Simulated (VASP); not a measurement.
# Sb (I4/mmm) in VASP: notebook

The runs below take Sb through single point, relaxation of cell and atoms, with PBE0, PBE-based screened hybrid with 25 % exact exchange, PBEsol-based screened hybrid with 25 % exact exchange.

All numbers are computed with VASP 6.6.1; they aren't measurements. Logs are shortened: lines on timing, memory, paths and dates and some standing lists are left out, and cuts for length are marked.

## Step 1: The cell of the first run

The structure is tetragonal, space group I4/mmm (No. 139). The conventional cell has a = 3.153 Å, b = 3.153 Å, c = 5.424 Å, α = 90.00°, β = 90.00°, γ = 90.00°. Sb (site symmetry 4/mmm) has 12 Sb at 3.15 to 3.51 Å within 4.1 Å.

## Step 2: Single point, PBE0

POSCAR reads:

```
Sb
1.0
   -1.5765401831      1.5765401831      2.7119384313
    1.5765401831     -1.5765401831      2.7119384313
    1.5765401831      1.5765401831     -2.7119384313
Sb
1
Direct
    0.0000000000      0.0000000000      0.0000000000
```

INCAR.step1 reads:

```
PREC     = Accurate       # precision mode
ENCUT    = 400            # plane-wave cutoff, eV
EDIFF    = 1E-5           # SCF threshold, eV
ISMEAR   = -1             # smearing method
SIGMA    = 0.05           # smearing width, eV
LREAL    = False          # projectors in reciprocal space
LASPH    = True           # aspherical terms in the spheres
NELM     = 120            # most SCF steps
ALGO     = Normal         # electronic algorithm
ISIF     = 2              # what is computed and relaxed
LWAVE    = True           # write WAVECAR
LCHARG   = False          # write CHGCAR
GGA      = PE             # functional
NBANDS   = 14             # bands
GGA_COMPAT= False
```

INCAR.step2 reads:

```
PREC     = Accurate       # precision mode
ENCUT    = 400            # plane-wave cutoff, eV
EDIFF    = 1E-6           # SCF threshold, eV
ISMEAR   = -1             # smearing method
SIGMA    = 0.05           # smearing width, eV
LREAL    = False          # projectors in reciprocal space
LASPH    = True           # aspherical terms in the spheres
NELM     = 120            # most SCF steps
ALGO     = Normal         # electronic algorithm
ISIF     = 2              # what is computed and relaxed
LWAVE    = False          # write WAVECAR
LCHARG   = False          # write CHGCAR
GGA      = PE             # functional
LHFCALC  = True           # exact exchange
AEXX     = 0.25           # exact-exchange fraction
PRECFOCK = Normal       
ISTART   = 1            
NBANDS   = 14             # bands
GGA_COMPAT= False
```

KPOINTS reads:

```
Automatic mesh
0
Gamma
  8 8 8
```

Potentials or basis: VASP PAW PBE potentials, release 64 (Sb_d_GW).

Run with:

```console
$ cat potpaw_PBE.64/Sb_d_GW/POTCAR > POTCAR
$ cp INCAR.step1 INCAR
$ mpirun -np 1 vasp_std > vasp.out
$ cp INCAR.step2 INCAR
$ mpirun -np 1 vasp_std > vasp.out
```

OUTCAR:

```text
PREC = Accurate
   ENCUT = 400
   EDIFF = 1E-6
   ISMEAR = -1
   LREAL = False
   LASPH = True
   NELM = 120
   ISIF = 2
   GGA = PE
   LHFCALC = True
   AEXX = 0.25
   PRECFOCK = Normal
   ISTART = 1

 ion  position               nearest neighbor table
   1  0.000  0.000  0.000-

  LATTYP: Found a body centered tetragonal cell.
 ALAT       =     3.1530803662
 C/A-ratio  =     1.7201835135

  Lattice vectors:

 A1 = (  -1.5765401831,   1.5765401831,   2.7119384313)
 A2 = (   1.5765401831,  -1.5765401831,   2.7119384313)
 A3 = (   1.5765401831,   1.5765401831,  -2.7119384313)

Analysis of symmetry for initial positions (statically):
=====================================================================
 Subroutine PRICEL returns:
 Original cell was already a primitive cell.

 Routine SETGRP: Setting up the symmetry group for a
 body centered tetragonal supercell.

 Subroutine GETGRP returns: Found 16 space group operations
 (whereof 16 operations were pure point group operations)
 out of a pool of 16 trial point group operations.

The static configuration has the point symmetry D_4h.

Analysis of symmetry for dynamics (positions and initial velocities):
=====================================================================
 Subroutine PRICEL returns:
 Original cell was already a primitive cell.

 Routine SETGRP: Setting up the symmetry group for a
 body centered tetragonal supercell.

 Subroutine GETGRP returns: Found 16 space group operations
 (whereof 16 operations were pure point group operations)
 out of a pool of 16 trial point group operations.

The dynamic configuration has the point symmetry D_4h.

 Subroutine INISYM returns: Found 16 space group operations
 (whereof 16 operations are pure point group operations),
 and found     1 'primitive' translations

----------------------------------------------------------------------------------------

                                     Primitive cell

  volume of cell :      26.9619

  direct lattice vectors                    reciprocal lattice vectors
    -1.576540183  1.576540183  2.711938431     0.000000000  0.317150178  0.184369967
     1.576540183 -1.576540183  2.711938431     0.317150178  0.000000000  0.184369967
     1.576540183  1.576540183 -2.711938431     0.317150178  0.317150178  0.000000000

  length of vectors
     3.510778824  3.510778824  3.510778824     0.366846726  0.366846726  0.448518083

  position of ions in fractional coordinates (direct lattice)
     0.000000000  0.000000000  0.000000000

  ion indices of the primitive-cell ions
   primitive index   ion index
                 1           1

----------------------------------------------------------------------------------------

 KPOINTS: Automatic mesh

Automatic generation of k-mesh.
 Grid dimensions read from file:
 generate k-points for:    8    8    8

 Generating k-lattice:

  Cartesian coordinates                     Fractional coordinates (reciprocal lattice)
     0.000000000  0.039643772  0.023046246     0.125000000  0.000000000  0.000000000
     0.039643772  0.000000000  0.023046246     0.000000000  0.125000000  0.000000000
     0.039643772  0.039643772  0.000000000     0.000000000  0.000000000  0.125000000

  Length of vectors
     0.045855841  0.045855841  0.056064760

  Shift w.r.t. Gamma in fractional coordinates (k-lattice)
     0.000000000  0.000000000  0.000000000

 Subroutine IBZKPT returns following result:
 ===========================================

 Found     59 irreducible k-points:

 Following reciprocal coordinates:
            Coordinates               Weight
  0.000000  0.000000  0.000000      1.000000
  0.125000  0.000000  0.000000      8.000000
  0.250000  0.000000  0.000000      8.000000
  0.375000  0.000000 -0.000000      8.000000
  0.500000  0.000000  0.000000      4.000000
  0.125000  0.125000 -0.000000      8.000000
[... 16 lines left out ...]
  0.250000  0.125000  0.125000     16.000000
  0.375000  0.125000  0.125000      8.000000
 [... further k-points ...]
[... 44 lines left out ...]
 cond. band min:       6.7746221812   @ k =   0.2500   0.1250   0.1250
 fundamental gap:      0.5220018400
 Fermi energy:         6.6196504448

 k-point     1 :       0.0000    0.0000    0.0000
  band No.  band energies     occupation
      1     -26.1064      2.00000
      2     -26.0483      2.00000
      3     -26.0122      2.00000
      4     -26.0122      2.00000
      5     -25.9588      2.00000
      6      -8.6373      2.00000
      7      11.9869      0.00000
      8      12.8122      0.00000
      9      12.8122      0.00000
     10      17.3218      0.00000
     11      18.0173      0.00000
     12      18.6047      0.00000
     13      18.8130      0.00000
     14      18.8144      0.00000

 k-point     2 :       0.1250    0.0000    0.0000
  band No.  band energies     occupation
      1     -26.0939      2.00000
      2     -26.0421      2.00000
      3     -26.0145      2.00000
      4     -26.0079      2.00000
      5     -25.9636      2.00000
      6      -8.2890      2.00000
      7       9.9561      0.00000
      8      11.4067      0.00000
      9      12.7413      0.00000
     10      16.0538      0.00000
     11      17.3457      0.00000
     12      18.9251      0.00000
     13      19.3866      0.00000
     14      20.5104      0.00000

 k-point     3 :       0.2500    0.0000    0.0000
  band No.  band energies     occupation
      1     -26.0777      2.00000
      2     -26.0322      2.00000
      3     -26.0014      2.00000
      4     -25.9999      2.00000
      5     -25.9728      2.00000
      6      -7.2531      2.00000
      7       5.2756      2.00000
      8      10.0555      0.00000
      9      12.6596      0.00000
     10      14.5508      0.00000
     11      16.9887      0.00000
     12      20.4138      0.00000
     13      21.0069      0.00000
     14      21.0815      0.00000
[... 324 lines left out ...]
 k-point    23 :       0.2500    0.1250    0.1250
  band No.  band energies     occupation
      1     -26.0357      2.00000
      2     -26.0210      2.00000
      3     -26.0144      2.00000
      4     -25.9904      2.00000
      5     -25.9544      2.00000
      6      -4.5914      2.00000
      7       2.3658      2.00000
      8       6.7746      0.08626
      9       9.1604      0.00000
     10      13.8454      0.00000
     11      14.4707      0.00000
     12      17.4340      0.00000
     13      24.2318      0.00000
     14      24.4983      0.00000

 k-point    24 :       0.3750    0.1250    0.1250
  band No.  band energies     occupation
      1     -26.0385      2.00000
      2     -26.0262      2.00000
      3     -26.0053      2.00000
      4     -25.9976      2.00000
      5     -25.9344      2.00000
      6      -3.2794      2.00000
      7       0.2935      2.00000
      8       7.1752      0.00003
      9       8.3404      0.00000
     10      13.3586      0.00000
     11      14.2061      0.00000
     12      20.2252      0.00000
     13      21.0931      0.00000
     14      24.9122      0.00000

 [... further k-points ...]

------------------------ aborting loop because EDIFF is reached ----------------------------------------

  FORCE on cell =-STRESS in cart. coord.  units (eV):
  Direction    XX          YY          ZZ          XY          YZ          ZX
  --------------------------------------------------------------------------------------
  -------------------------------------------------------------------------------------
  Total       -0.2700566     -0.2700566     -0.0582672      0.0000000      0.0000000      0.0000000
  in kB      -16.0477966    -16.0477966     -3.4624586      0.0000000      0.0000000      0.0000000
  external PRESSURE =     -11.8526839 kB  Pullay stress =       0.0000000 kB

 VOLUME and BASIS-vectors are now :
 -----------------------------------------------------------------------------
  energy-cutoff  :      400.00
  volume of cell :       26.96
      direct lattice vectors                 reciprocal lattice vectors
    -1.576540183  1.576540183  2.711938431     0.000000000  0.317150178  0.184369967
     1.576540183 -1.576540183  2.711938431     0.317150178  0.000000000  0.184369967
     1.576540183  1.576540183 -2.711938431     0.317150178  0.317150178  0.000000000

 POSITION                                       TOTAL-FORCE (eV/Angst)
 -----------------------------------------------------------------------------------
      0.00000      0.00000      0.00000         0.000000      0.000000     -0.000000
 -----------------------------------------------------------------------------------
    total drift:                               -0.000000      0.000000     -0.000001

  FREE ENERGIE OF THE ION-ELECTRON SYSTEM (eV)
  ---------------------------------------------------
  free  energy   TOTEN  =        -5.0512512096 eV

  energy  without entropy=       -5.0503281057  energy(sigma->0) =       -5.05078966
```

It took 62 min on 1 thread of AMD EPYC 9R45 (Zen 5), shared host; peak memory 0.15 GiB.

What came out:

```
Free energy            : -5.0513 eV
Pressure               : -1.2 GPa
Band gap on the k mesh : zero (an odd number of electrons rules out a gap without spin polarisation)
```

Stress tensor (GPa, compression positive):
```
-1.60  0.00  0.00
 0.00 -1.60  0.00
 0.00  0.00 -0.35
```

Caveat: the PAW data sets were made with another functional, which shifts forces and pressure a little; spin-orbit coupling is left out, which moves the levels of the heavy elements; an odd number of electrons without spin polarisation forces a metal; a magnetic or distorted state may lie lower.

## Step 3: Relaxation of cell and atoms, PBE-based screened hybrid with 25 % exact exchange

POSCAR is that of step 2.

INCAR.step1 reads:

```
SYSTEM = Sb
PREC     = Accurate       ! precision mode
ENCUT    = 600            ! plane-wave cutoff, eV
EDIFF    = 1E-5           ! SCF threshold, eV
ISMEAR   = -1             ! smearing method
SIGMA    = 0.05           ! smearing width, eV
LREAL    = .False.        ! projectors in reciprocal space
LASPH    = .True.         ! aspherical terms in the spheres
NELM     = 60             ! most SCF steps
ALGO     = Normal         ! electronic algorithm
LWAVE    = .True.         ! write WAVECAR
LCHARG   = .False.        ! write CHGCAR
GGA      = PE             ! functional
NBANDS   = 8              ! bands
```

INCAR.step2 reads:

```
SYSTEM = Sb
PREC     = Accurate       ! precision mode
ENCUT    = 600            ! plane-wave cutoff, eV
EDIFF    = 1E-6           ! SCF threshold, eV
ISMEAR   = -1             ! smearing method
SIGMA    = 0.05           ! smearing width, eV
LREAL    = .False.        ! projectors in reciprocal space
LASPH    = .True.         ! aspherical terms in the spheres
NELM     = 60             ! most SCF steps
ALGO     = Normal         ! electronic algorithm
ISIF     = 3              ! what is computed and relaxed
LWAVE    = .False.        ! write WAVECAR
LCHARG   = .False.        ! write CHGCAR
GGA      = PE             ! functional
LHFCALC  = .True.         ! exact exchange
AEXX     = 0.25           ! exact-exchange fraction
HFSCREEN = 0.3            ! screening, 1/A
PRECFOCK = Normal       
IBRION   = 2              ! ionic algorithm
NSW      = 60             ! ionic steps
EDIFFG   = -0.01          ! ionic threshold
ISTART   = 1
```

KPOINTS reads:

```
regular mesh
0
Gamma
  6 6 6
  0 0 0
```

Potentials or basis: VASP PAW PBE potentials, release 64 (Sb).

Run with:

```console
$ cat potpaw_PBE.64/Sb/POTCAR > POTCAR
$ cp INCAR.step1 INCAR
$ mpirun -np 1 vasp_std > vasp.out
$ cp INCAR.step2 INCAR
$ mpirun -np 1 vasp_std > vasp.out
```

It took 29 min on 1 thread of Intel Xeon 6975P-C (Granite Rapids), shared host; peak memory 0.29 GiB.

The run converged. Its results:

* Free energy: -4.5800 eV
* Relaxed volume: 26.34 Å³/atom
* Relaxed cell: a = 3.461 Å, b = 3.461 Å, c = 3.461 Å, α = 125.78°, β = 125.78°, γ = 80.26°
* Space group after relaxing (to 0.1 Å): I4/mmm (No. 139)
* Energy gained by relaxing: 6.4 meV/atom
* Ionic steps: 5
* Pressure after relaxing: 0.0 GPa
* Band gap on the k mesh: zero (an odd number of electrons rules out a gap without spin polarisation)

The path:
```
step  energy change (eV)  largest force (eV/Å)  pressure (GPa)  volume (Å³)
   1              0.0000                0.0000           -1.35        26.96
   2             -0.0057                0.0000            0.76        26.08
   3             -0.0059                0.0000            0.43        26.23
   4             -0.0063                0.0000           -0.13        26.39
   5             -0.0064                0.0000            0.01        26.34
```

Final structure:
```
CELL_PARAMETERS angstrom
-1.57741 1.57741 2.64650
1.57741 -1.57741 2.64650
1.57741 1.57741 -2.64650
ATOMIC_POSITIONS crystal
Sb 0.00000 0.00000 0.00000
```

Levels at points of the mesh, in eV from the Fermi level:
```tsv
k point	band 1	band 2	band 3	band 4	band 5	band 6
(0.00, 0.00, 0.00)	-14.77	5.21	5.79	5.79	9.61	10.87
(0.50, 0.00, 0.00)	-10.38	-6.94	1.98	5.48	6.51	10.31
(0.50, 0.50, 0.00)	-7.60	-5.43	-1.33	0.32	3.49	4.26
(0.50, 0.50, 0.50)	-10.26	-6.71	1.81	1.81	5.68	5.97
```

Caveat: the k points lie up to 0.39 Å⁻¹ apart in the final cell, too coarse for converged energies and pressures of a metal; the PAW data sets were made with another functional, which shifts forces and pressure a little; spin-orbit coupling is left out, which moves the levels of the heavy elements; an odd number of electrons without spin polarisation forces a metal; a magnetic or distorted state may lie lower.

## Step 4: Relaxation of cell and atoms, PBEsol-based screened hybrid with 25 % exact exchange

POSCAR is that of step 3.

INCAR.step1 reads:

```
  ALGO = Normal
  EDIFF = 1E-5
  ENCUT = 600
  GGA = PE
  ISMEAR = -1
  LASPH = T
  LCHARG = F
  LREAL = F
  LWAVE = T
  NBANDS = 8
  NELM = 60
  PREC = Accurate
  SIGMA = 0.05
```

INCAR.step2 reads:

```
  AEXX = 0.25
  ALGO = Normal
  EDIFF = 1E-6
  EDIFFG = -0.01
  ENCUT = 600
  GGA = PS
  HFSCREEN = 0.207
  IBRION = 2
  ISIF = 3
  ISMEAR = -1
  ISTART = 1
  LASPH = T
  LCHARG = F
  LHFCALC = T
  LREAL = F
  LWAVE = F
  NELM = 60
  NSW = 60
  PREC = Accurate
  PRECFOCK = Normal
  SIGMA = 0.05
```

KPOINTS reads:

```
k-points
0
Gamma
  6 6 6
```

Run with:

```console
$ cat potpaw_PBE.64/Sb/POTCAR > POTCAR
$ cp INCAR.step1 INCAR
$ mpirun -np 1 vasp_std > vasp.out
$ cp INCAR.step2 INCAR
$ mpirun -np 1 vasp_std > vasp.out
```

Wall time 34 min (1 thread of Intel Xeon 6975P-C (Granite Rapids), shared host); peak memory 0.29 GiB.

It converged, with:

| Item | Value |
| --- | --- |
| Free energy | -5.0681 eV |
| Relaxed volume | 25.59 Å³/atom |
| Relaxed cell | a = 3.427 Å, b = 3.427 Å, c = 3.427 Å, α = 125.72°, β = 125.72°, γ = 80.34° |
| Space group after relaxing (to 0.1 Å) | I4/mmm (No. 139) |
| Energy gained by relaxing | 18.8 meV/atom |
| Ionic steps | 5 |
| Pressure after relaxing | 0.0 GPa |
| Band gap on the k mesh | zero (an odd number of electrons rules out a gap without spin polarisation) |

Step by step:
| step | energy change (eV) | largest force (eV/Å) | pressure (GPa) | volume (Å³) |
| --- | --- | --- | --- | --- |
| 1 | 0.0000 | 0.0000 | -3.38 | 26.96 |
| 2 | -0.0115 | 0.0000 | 2.79 | 24.80 |
| 3 | -0.0173 | 0.0000 | 0.33 | 25.56 |
| 4 | -0.0187 | 0.0000 | -0.01 | 25.60 |
| 5 | -0.0188 | 0.0000 | 0.02 | 25.59 |

Final structure:
```yaml
crystal:
  lattice:
    - [-1.56316, 1.56316, 2.61851]
    - [1.56316, -1.56316, 2.61851]
    - [1.56316, 1.56316, -2.61851]
  atoms:
    - { symbol: Sb, position: [0.00000, 0.00000, 0.00000] }
```

Levels at points of the mesh, in eV from the Fermi level:
| k point | band 1 | band 2 | band 3 | band 4 | band 5 | band 6 |
| --- | --- | --- | --- | --- | --- | --- |
| (0.00, 0.00, 0.00) | -15.28 | 5.55 | 6.11 | 6.11 | 9.88 | 11.11 |
| (0.50, 0.00, 0.00) | -10.68 | -7.36 | 2.12 | 5.78 | 6.70 | 10.61 |
| (0.50, 0.50, 0.00) | -7.75 | -5.78 | -1.43 | 0.32 | 3.54 | 4.31 |
| (0.50, 0.50, 0.50) | -10.53 | -7.12 | 1.86 | 1.86 | 5.78 | 6.11 |

Caveat: the k points lie up to 0.39 Å⁻¹ apart in the final cell, too coarse for converged energies and pressures of a metal; the PAW data sets were made with another functional, which shifts forces and pressure a little; spin-orbit coupling is left out, which moves the levels of the heavy elements; an odd number of electrons without spin polarisation forces a metal; a magnetic or distorted state may lie lower.

## Step 5: Overview

```tsv
task	level	potentials or basis	cell	k mesh	cutoff (eV)	screening parameter	gap on the mesh (eV)	pressure (GPa)	relaxed volume (Å³/atom)
single point	PBE0	VASP PAW PBE potentials, release 64 (Sb_d_GW)	as given	8 × 8 × 8	400	-	none	-1.2	-
relaxation of cell and atoms	PBE-based screened hybrid with 25 % exact exchange	VASP PAW PBE potentials, release 64 (Sb)	relaxed	6 × 6 × 6	600	0.3 1/Å	none	0.0	26.34
relaxation of cell and atoms	PBEsol-based screened hybrid with 25 % exact exchange	VASP PAW PBE potentials, release 64 (Sb)	relaxed	6 × 6 × 6	600	0.207 1/Å	none	0.0	25.59
```

Alike in all rows: no spin polarisation; smearing fermi-dirac 0.05 eV.

Caveats: some runs use coarse meshes; the PAW data sets were made with another functional, which shifts forces and pressure a little; spin-orbit coupling is left out, which moves the levels of the heavy elements; an odd number of electrons without spin polarisation forces a metal; a magnetic or distorted state may lie lower.

Absolute energies hang on the potentials; compare differences alone.

The gap in the log of VASP goes by the Fermi energy; the results here count the filled bands.